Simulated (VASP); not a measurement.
A run of VASP 6.6.1 is set up as follows.

The input INCAR:

```
PREC     = Accurate       # precision mode
ENCUT    = 520            # plane-wave cutoff, eV
EDIFF    = 1E-6           # SCF threshold, eV
ISMEAR   = 0              # smearing method
SIGMA    = 0.03           # smearing width, eV
LREAL    = False          # projectors in reciprocal space
LASPH    = True           # aspherical terms in the spheres
NELM     = 80             # most SCF steps
ALGO     = Normal         # electronic algorithm
ISIF     = 2              # what is computed and relaxed
LWAVE    = False          # write WAVECAR
LCHARG   = False          # write CHGCAR
GGA      = CA             # functional
NBANDS   = 16             # bands
```

Contents of KPOINTS:

```
Automatic mesh
0
Gamma
  10 10 10
```

POSCAR

```
Si
1.0
   -3.3012718576      3.3012718576      2.0037831951
    3.3012718576     -3.3012718576      2.0037831951
    3.3012718576      3.3012718576     -2.0037831951
Si
4
Direct
    0.1788433299      0.1788433299      0.3576866598
    0.8211566701      0.8211566701      0.6423133402
    0.1788433299      0.8211566701      0.0000000000
    0.8211566701      0.1788433299      0.0000000000
```

Potentials or basis: VASP PAW LDA potentials, release 64 (Si).

Run with:

```sh
$ cat potpaw_LDA.64/Si/POTCAR > POTCAR
$ mpirun -np 1 vasp_std > vasp.out
```

Estimate the largest force.

0.418 eV/Å.

What does it give for the pressure?

-3.8 GPa.

Stress tensor (GPa, compression positive):
```
-1.21  0.00  0.00
 0.00 -1.21  0.00
 0.00  0.00 -9.04
```

Caveat: the cell differs from its parent crystal (strain +0.0500 x Voigt [0, 0, 1, 0, 0, 0]); the stress differs along the axes, from -9 to -1 GPa.

Time and hardware: the LDA single point behind this (4 atoms in its input) took 57 s of wall time on one MPI rank of Intel Xeon 6975P-C (Granite Rapids). The host was shared with other jobs, which can slow a run.
